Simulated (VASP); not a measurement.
Runs of VASP 6.6.1 on TiO2. The structure is that of space group P4_2/mnm (No. 136), or close to it. The cells are those of the table. 

```csv
task,cell,gap on the mesh (eV),pressure (GPa),largest force (eV/Å)
single point,"a = 4.594, b = 4.594, c = 2.959 Å, angles 90.6°, 6 atoms",1.91,6.2,0.28
electric field gradients,"a = 4.609, b = 4.609, c = 2.969 Å, 6 atoms",1.88,3.6,0.21
electric field gradients,"a = 4.548, b = 4.548, c = 2.959 Å, 6 atoms",(c),10.9,0.35
electric field gradients,"a = 4.563, b = 4.563, c = 2.939 Å, 6 atoms",1.96,(a),0.38
electric field gradients,"a = 4.654, b = 4.654, c = 2.998 Å, 6 atoms",(b),-3.0,0.05
```

Alike in all rows: level PBE; potentials or basis VASP PAW PBE potentials, release 64 (Ti_sv, O); no spin polarisation; k mesh 7 × 7 × 10; cutoff (eV) 520; smearing fermi-dirac 0.05 eV.

Question: Estimate the missing entries.

Answer: (a) 11.4; (b) 1.81; (c) 1.94.

Caveats: the cell stands under pressure (at least some runs).

A k mesh can miss the band edges.

Cost: 5 timed runs behind this (inputs of 6 atoms) needed 3 to 4.5 min of wall time each (median 4.3 min), on one MPI rank of AMD EPYC 7R43 (Zen 3) or virtual AMD Turin. For example: PBE single point, 4.4 min. Launch command: `mpirun -np 1 vasp_std > vasp.out`. The hosts were shared with other jobs, which can slow a run.
